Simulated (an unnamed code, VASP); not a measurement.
Two plane-wave programs on MoS2

```xyz
3
Lattice="1.5882 0.9169 5.7989 -1.5882 0.9169 5.7989 0.0000 -1.8339 5.7989" Properties=species:S:1:pos:R:3 pbc="T T T"
Mo    0.0000    0.0000    0.0000
S     0.0000    0.0000   13.1577
S     0.0000    0.0000    4.2391
```

Alike in both runs: task single point; functional PBE; dispersion D3(BJ); k mesh 18 × 18 × 18; occupations gaussian, width 0.15 eV; no spin polarisation.

```csv
,VASP,unnamed code
version,VASP 6.6.1,unnamed code
potentials or method,"VASP PAW PBE potentials, release 64 (Mo_sv, S)","scalar-relativistic, plane waves, PAW"
plane-wave cutoff (eV),520,420
valence electrons in the cell,26,26
```

VASP gave:

* gap on the k mesh at the Fermi level (eV): none
* pressure (GPa): 0.8
* traceless stress, the component that is largest in VASP (GPa): 3.00
* rms of the force components (eV/Å): 0.118

Q: Which values does the unnamed code return?

A: gap on the k mesh at the Fermi level (eV): none; pressure (GPa): 0.9; traceless stress, the component that is largest in VASP (GPa): 3.00; rms of the force components (eV/Å): 0.124.

Atom by atom the forces differ by 0.006 eV/Å (rms over components). A gap of «none» marks a metal or a gap that the smearing closes.

How long it took:

|  | VASP | unnamed code |
| --- | --- | --- |
| wall time | not given | 7.3 s |
| run on | 1 core | 1 thread |
| processor | Intel Xeon Platinum 8259CL (Skylake/Cascade Lake) | AMD EPYC 9R45 (Zen 5) |
| launch command | `mpirun -np 1 vasp_std > vasp.out` | `dft run input.yaml --threads 1 --pin off --max-ram 2560MiB --backend cpu --events-out ev --progress --plain --runs-dir out` |

Each run was timed once on a shared host, so it is rough. A run may also have computed things that aren't shown. The unnamed code was a development build. These times show the scale of the cost.
